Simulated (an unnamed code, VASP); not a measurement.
# Two plane-wave programs on SiO2

```
Si O
1.0
     4.34980   -2.51198    0.00951
     4.34980    2.51198    0.00951
    -0.01307    0.00000    5.51103
Si O
3 6
Cartesian
  4.3433 -0.1135 2.7650
  2.2649 1.3161 4.5975
  6.4216 1.3161 0.9325
  3.6476 0.8323 3.8930
  5.4518 -1.0672 3.4748
  3.2347 -1.0672 2.0553
  5.0389 0.8323 1.6370
  1.8025 0.2416 0.2136
  6.8840 0.2416 5.3165
```

Change from the starting cell: the structure that the rattled cell fell into.

Alike in both runs: functional PBE; k mesh 6 × 6 × 4; occupations gaussian, width 0.02 eV; no spin polarisation.

The unnamed code relaxed the structure, and its values are those at the end. VASP's run is a single point on that final structure, the one shown.

|  | VASP | unnamed code |
| --- | --- | --- |
| version | VASP 6.6.1 | unnamed code |
| potentials or method | VASP PAW PBE potentials, release 64 (Si, O), cutoff 520 eV | scalar-relativistic, plane waves, PAW |
| valence electrons in the cell | 48 | 48 |

The unnamed code gave:

```
gap on the k mesh at the Fermi level (eV) : 5.68
least direct gap on the mesh (eV)         : 6.01
pressure (GPa)                            : 0.0
rms of the force components (eV/Å)        : 0.000
```

Question: Estimate VASP's values.

Answer: gap on the k mesh at the Fermi level (eV): 5.68; least direct gap on the mesh (eV): 6.01; pressure (GPa): 0.1; rms of the force components (eV/Å): 0.005.

Time and hardware:

|  | unnamed code | VASP |
| --- | --- | --- |
| wall time | 94 s | not given |
| run on | 1 thread | 1 core |
| processor | Intel Xeon Platinum 8223CL (Skylake/Cascade Lake) | Intel Xeon Platinum 8488C (Sapphire Rapids) |
| launch command | `dft run input.yaml --threads 1 --pin off --max-ram 2560MiB --backend cpu --events-out ev --progress --plain --runs-dir out` | `mpirun -np 1 vasp_std > vasp.out` |

Each run was timed once on a host shared with other jobs, which can slow it. The unnamed code's time covers its whole relaxation, of 7 steps. The unnamed code was a development build.
